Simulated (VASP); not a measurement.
# Ru (P6_3/mmc) in VASP: further runs

The runs below take Ru through single point, with RPBE.

All numbers are computed with VASP 6.6.1; they aren't measurements. Logs are shortened: lines on timing, memory, paths and dates and some standing lists are left out, and cuts for length are marked.

### Step 1. The cell of the first run

The structure is hexagonal, space group P6_3/mmc (No. 194). The conventional cell has a = 2.723 Å, b = 2.723 Å, c = 8.743 Å, α = 90.00°, β = 90.00°, γ = 120.00°. Ru (site symmetry -3m) has 12 Ru at 2.69 to 2.72 Å within 3.6 Å. Ru (site symmetry -6m2) has 12 Ru at 2.69 to 2.72 Å within 3.6 Å.

### Step 2. Single point, RPBE

INCAR reads:

```
PREC     = Accurate       # precision mode
ENCUT    = 520            # plane-wave cutoff, eV
EDIFF    = 1E-7           # SCF threshold, eV
ISMEAR   = -1             # smearing method
SIGMA    = 0.1            # smearing width, eV
LREAL    = False          # projectors in reciprocal space
LASPH    = True           # aspherical terms in the spheres
NELM     = 80             # most SCF steps
ALGO     = Normal         # electronic algorithm
ISIF     = 2              # what is computed and relaxed
LWAVE    = False          # write WAVECAR
LCHARG   = False          # write CHGCAR
GGA      = RP             # functional
NBANDS   = 36             # bands
```

KPOINTS reads:

```
regular mesh
0
Gamma
  13 13 4
```

POSCAR reads:

```
Ru
1.0
    2.7234223836      0.0000000000      0.0000000000
   -1.3617111918      2.3585529694      0.0000000000
    0.0000000000      0.0000000000      8.7429667378
Ru
4
Direct
    0.0000000000      0.0000000000      1.0000000000
    0.0000000000      0.0000000000      0.5000000000
    0.3333333333      0.6666666667      0.2500000000
    0.6666666667      0.3333333333      0.7500000000
```

Potentials or basis: VASP PAW PBE potentials, release 64 (Ru_pv).

The run is started by

```sh
$ cat potpaw_PBE.64/Ru_pv/POTCAR > POTCAR
$ mpirun -np 1 vasp_std > vasp.out
```

OUTCAR:

```text
PREC = Accurate
   ENCUT = 520
   EDIFF = 1E-7
   ISMEAR = -1
   LREAL = False
   LASPH = True
   NELM = 80
   ISIF = 2
   GGA = RP

 ion  position               nearest neighbor table
   1  0.000  0.000  0.000-   3 2.69   4 2.69   3 2.69   4 2.69   4 2.69   3 2.69
   2  0.000  0.000  0.500-   3 2.69   4 2.69   3 2.69   4 2.69   4 2.69   3 2.69
   3  0.333  0.667  0.250-   1 2.69   2 2.69   1 2.69   2 2.69   1 2.69   2 2.69
   4  0.667  0.333  0.750-   1 2.69   2 2.69   1 2.69   2 2.69   1 2.69   2 2.69

  LATTYP: Found a hexagonal cell.
 ALAT       =     2.7234223836
 C/A-ratio  =     3.2102867298

  Lattice vectors:

 A1 = (   2.7234223836,   0.0000000000,   0.0000000000)
 A2 = (  -1.3617111918,   2.3585529694,   0.0000000000)
 A3 = (   0.0000000000,   0.0000000000,   8.7429667378)

Analysis of symmetry for initial positions (statically):
=====================================================================
 Subroutine PRICEL returns:
 Original cell was already a primitive cell.

 Routine SETGRP: Setting up the symmetry group for a
 hexagonal supercell.

 Subroutine GETGRP returns: Found 24 space group operations
 (whereof 12 operations were pure point group operations)
 out of a pool of 24 trial point group operations.

The static configuration has the point symmetry D_3d.
 The point group associated with its full space group is D_6h.

Analysis of symmetry for dynamics (positions and initial velocities):
=====================================================================
 Subroutine PRICEL returns:
 Original cell was already a primitive cell.

 Routine SETGRP: Setting up the symmetry group for a
 hexagonal supercell.

 Subroutine GETGRP returns: Found 24 space group operations
 (whereof 12 operations were pure point group operations)
 out of a pool of 24 trial point group operations.

The dynamic configuration has the point symmetry D_3d.
 The point group associated with its full space group is D_6h.

 Subroutine INISYM returns: Found 24 space group operations
 (whereof 12 operations are pure point group operations),
 and found     1 'primitive' translations

----------------------------------------------------------------------------------------

                                     Primitive cell

  volume of cell :      56.1590

  direct lattice vectors                    reciprocal lattice vectors
     2.723422384  0.000000000  0.000000000     0.367185056  0.211994391  0.000000000
    -1.361711192  2.358552969  0.000000000     0.000000000  0.423988782  0.000000000
     0.000000000  0.000000000  8.742966738     0.000000000  0.000000000  0.114377651

  length of vectors
     2.723422384  2.723422384  8.742966738     0.423988782  0.423988782  0.114377651

  position of ions in fractional coordinates (direct lattice)
     0.000000000  0.000000000  0.000000000
     0.000000000  0.000000000  0.500000000
     0.333333333  0.666666667  0.250000000
     0.666666667  0.333333333  0.750000000

  ion indices of the primitive-cell ions
   primitive index   ion index
                 1           1
                 2           2
                 3           3
                 4           4

----------------------------------------------------------------------------------------

 KPOINTS: regular mesh

Automatic generation of k-mesh.
 Grid dimensions read from file:
 generate k-points for:   13   13    4

 Generating k-lattice:

  Cartesian coordinates                     Fractional coordinates (reciprocal lattice)
     0.028245004  0.016307261  0.000000000     0.076923077  0.000000000  0.000000000
     0.000000000  0.032614522  0.000000000     0.000000000  0.076923077  0.000000000
     0.000000000  0.000000000  0.028594413     0.000000000  0.000000000  0.250000000

  Length of vectors
     0.032614522  0.032614522  0.028594413

  Shift w.r.t. Gamma in fractional coordinates (k-lattice)
     0.000000000  0.000000000  0.000000000

 Subroutine IBZKPT returns following result:
 ===========================================

 Found     63 irreducible k-points:

 Following reciprocal coordinates:
            Coordinates               Weight
  0.000000  0.000000  0.000000      1.000000
  0.076923 -0.000000  0.000000      6.000000
  0.153846 -0.000000  0.000000      6.000000
  0.230769 -0.000000  0.000000      6.000000
  0.307692 -0.000000  0.000000      6.000000
  0.384615  0.000000  0.000000      6.000000
[... 16 lines left out ...]
  0.076923 -0.000000  0.250000     12.000000
  0.153846 -0.000000  0.250000     12.000000
 [... further k-points ...]
   k-points           NKPTS =     63   k-points in BZ     NKDIM =     63   number of bands    NBANDS=     36
   number of dos      NEDOS =    301   number of ions     NIONS =      4
   total plane-waves  NPLWV =  28000
   dimension x,y,z NGX =    20 NGY =   20 NGZ =   70
   dimension x,y,z NGXF=    40 NGYF=   40 NGZF=  140
   ions per type =               4
   NGX,Y,Z   is equivalent  to a cutoff of  12.21, 12.21, 13.31 a.u.
   NGXF,Y,Z  is equivalent  to a cutoff of  24.42, 24.42, 26.62 a.u.
 SYSTEM =  unknown system
   PREC   = accura    normal or accurate (medium, high low for compatibility)
   ISTART =      0    job   : 0-new  1-cont  2-samecut
   ICHARG =      2    charge: 1-file 2-atom 10-const
   ISPIN  =      1    spin polarized calculation?
   LNONCOLLINEAR =      F non collinear calculations
   LSORBIT =      F    spin-orbit coupling
   LASPH  =      T    aspherical Exc in radial PAW
   ENCUT  =  520.0 eV  38.22 Ry    6.18 a.u.   5.06  5.06 16.26*2*pi/ulx,y,z
   NELM   =     80;   NELMIN=  2; NELMDL= -5     # of ELM steps
   EDIFF  = 0.1E-06   stopping-criterion for ELM
   LREAL  =      F    real-space projection
   EDIFFG = 0.1E-05   stopping-criterion for IOM
   NSW    =      0    number of steps for IOM
   IBRION =     -1    ionic relax: 0-MD 1-quasi-New 2-CG
   NFREE  =      0    steps in history (QN), initial steepest desc. (CG)
   ISIF   =      2    stress and relaxation
   ISYM   =      2    0-nonsym 1-usesym 2-fastsym
   POTIM  = 0.5000    time-step for ionic-motion
   TEBEG  =    0.0;   TEEND  =   0.0 temperature during run
   PSTRESS=    0.0 pullay stress
   NELECT =      56.0000    total number of electrons
   NUPDOWN=      -1.0000    fix difference up-down
   EMIN   =  10.00;   EMAX   =-10.00  energy-range for DOS
   EFERMI =   0.00;   METHOD = LEGACY
   ISMEAR =    -1;   SIGMA  =   0.10  broadening in eV -4-tet -1-fermi 0-gaus
   EFERMI_NEDOS =   21; number of points for ismear=-14 and -15
   IALGO  =     38    algorithm
   IMIX   =      4    mixing-type and parameters
     AMIX     =   0.40;   BMIX     =  1.00
     AMIX_MAG =   1.60;   BMIX_MAG =  1.00
  volume/ion in A,a.u.               =      14.04        94.74
  Fermi-wavevector in a.u.,A,eV,Ry     =   1.635552  3.090745 36.395997  2.675030
  Thomas-Fermi vector in A             =   2.727006
   LORBIT       =      0    0 simple, 1 ext, 2 COOP (PROOUT), +10 PAW based schemes
   GGA     = RP    functional components
   LHFCALC =     F    Hartree Fock is set to
   AEXX    =    0.0000 exact exchange contribution
   IVDW    =     0    specifies the selected vdW correction
   LEPSILON=     F    determine dielectric tensor
   LRPA    =     F    only Hartree local field effects (RPA)
 non-spin polarized calculation
  energy-cutoff  :      520.00
  volume of cell :       56.16
 maximum number of plane-waves:      1535
   NGX = 11   NGY = 11   NGZ = 33

 number of electron      55.9999988 magnetization

 Free energy of the ion-electron system (eV)
  ---------------------------------------------------
  ext. energy  EPLUGINS =         0.00000000
  ---------------------------------------------------
  free energy    TOTEN  =       -34.09727334 eV

  energy without entropy =      -33.93228884  energy(sigma->0) =      -34.01478109

 E-fermi :  12.3064     XC(G=0): -13.8343

 val. band max:       12.2984180075   @ k =   0.0769  -0.0000   0.2500
 cond. band min:      12.3155713693   @ k =   0.3077   0.0769   0.5000
 fundamental gap:      0.0171533618
 Fermi energy:        12.3064431398

 k-point     1 :       0.0000    0.0000    0.0000
  band No.  band energies     occupation
      1     -31.1710      2.00000
      2     -30.7142      2.00000
      3     -30.6588      2.00000
      4     -30.3435      2.00000
      5     -30.3435      2.00000
      6     -30.2836      2.00000
[... 28 lines left out ...]
     35      13.7575      0.00000
     36      13.7575      0.00000

 k-point     2 :       0.0769   -0.0000    0.0000
  band No.  band energies     occupation
      1     -31.1531      2.00000
      2     -30.7197      2.00000
      3     -30.6667      2.00000
      4     -30.3831      2.00000
      5     -30.3565      2.00000
      6     -30.3101      2.00000
[... 28 lines left out ...]
     35      13.7863      0.00000
     36      15.2524      0.00000

 k-point     3 :       0.1538   -0.0000    0.0000
  band No.  band energies     occupation
      1     -31.1018      2.00000
      2     -30.7456      2.00000
      3     -30.7014      2.00000
      4     -30.4893      2.00000
      5     -30.3918      2.00000
      6     -30.3798      2.00000
[... 28 lines left out ...]
     35      13.8655      0.00000
     36      17.0410      0.00000

 k-point     4 :       0.2308   -0.0000    0.0000
  band No.  band energies     occupation
      1     -31.0254      2.00000
      2     -30.8165      2.00000
      3     -30.7822      2.00000
      4     -30.6303      2.00000
      5     -30.5356      2.00000
      6     -30.4399      2.00000
[... 28 lines left out ...]
     35      13.9660      0.00000
     36      18.8714      0.00000

 k-point     5 :       0.3077   -0.0000    0.0000
  band No.  band energies     occupation
      1     -30.9684      2.00000
      2     -30.9338      2.00000
      3     -30.8608      2.00000
      4     -30.7712      2.00000
      5     -30.7057      2.00000
      6     -30.4892      2.00000
[... 655 lines left out ...]
 k-point    22 :       0.0000    0.0000    0.2500
  band No.  band energies     occupation
      1     -31.1350      2.00000
      2     -30.8763      2.00000
      3     -30.4931      2.00000
      4     -30.3382      2.00000
      5     -30.3382      2.00000
      6     -30.3014      2.00000
[... 28 lines left out ...]
     35      13.6338      0.00000
     36      13.6338      0.00000

 k-point    23 :       0.0769   -0.0000    0.2500
  band No.  band energies     occupation
      1     -31.1189      2.00000
      2     -30.8731      2.00000
      3     -30.5111      2.00000
      4     -30.3769      2.00000
      5     -30.3510      2.00000
      6     -30.3335      2.00000
[... 28 lines left out ...]
     35      13.6684      0.00000
     36      14.8477      0.00000

 k-point    24 :       0.1538   -0.0000    0.2500
  band No.  band energies     occupation
      1     -31.0732      2.00000
      2     -30.8699      2.00000
      3     -30.5809      2.00000
      4     -30.4783      2.00000
      5     -30.4233      2.00000
      6     -30.3856      2.00000
[... 28 lines left out ...]
     35      14.1766      0.00000
     36      16.4363      0.00000

 [... further k-points ...]

------------------------ aborting loop because EDIFF is reached ----------------------------------------

  FORCE on cell =-STRESS in cart. coord.  units (eV):
  Direction    XX          YY          ZZ          XY          YZ          ZX
  --------------------------------------------------------------------------------------
  -------------------------------------------------------------------------------------
  Total       -0.0329667     -0.0329667     -0.0297805      0.0000000      0.0000000      0.0000000
  in kB       -0.9405155     -0.9405155     -0.8496158      0.0000000      0.0000000      0.0000000
  external PRESSURE =      -0.9102156 kB  Pullay stress =       0.0000000 kB

 VOLUME and BASIS-vectors are now :
 -----------------------------------------------------------------------------
  energy-cutoff  :      520.00
  volume of cell :       56.16
      direct lattice vectors                 reciprocal lattice vectors
     2.723422384  0.000000000  0.000000000     0.367185056  0.211994391  0.000000000
    -1.361711192  2.358552969  0.000000000     0.000000000  0.423988782  0.000000000
     0.000000000  0.000000000  8.742966738     0.000000000  0.000000000  0.114377651

 POSITION                                       TOTAL-FORCE (eV/Angst)
 -----------------------------------------------------------------------------------
      0.00000      0.00000      0.00000         0.000000      0.000000      0.000000
      0.00000      0.00000      4.37148         0.000000      0.000000      0.000000
     -0.00000      1.57237      2.18574        -0.000000     -0.000000      0.000000
      1.36171      0.78618      6.55723         0.000000      0.000000     -0.000000
 -----------------------------------------------------------------------------------
    total drift:                                0.000000     -0.000000      0.000000

  FREE ENERGIE OF THE ION-ELECTRON SYSTEM (eV)
  ---------------------------------------------------
  free  energy   TOTEN  =       -34.0972733362 eV

  energy  without entropy=      -33.9322888355  energy(sigma->0) =      -34.01478109
```

Wall time 1.8 min (1 thread of Intel Xeon Platinum 8259CL at 2.50GHz (Skylake/Cascade Lake), shared host); peak memory 0.23 GiB.

What came out:

| Item | Value |
| --- | --- |
| Free energy | -34.0973 eV |
| Pressure | -0.1 GPa |
| Band gap on the k mesh | zero (bands 28 and 29 overlap by 2.70 eV) |

Levels at points of the mesh, in eV from the Fermi level:
```tsv
k point	band 26	band 27	band 28	band 29	band 30	band 31
(0.00, 0.00, 0.00)	-2.03	-2.03	-0.78	-0.78	-0.10	-0.10
(0.00, 0.00, 0.50)	-2.31	-0.63	-0.63	-0.39	-0.39	-0.39
```

Caveat: the PAW data sets were made with another functional, which shifts forces and pressure a little.

(Part 1 of 2 ends here.)

The gap in the log of VASP goes by the Fermi energy; the results here count the filled bands.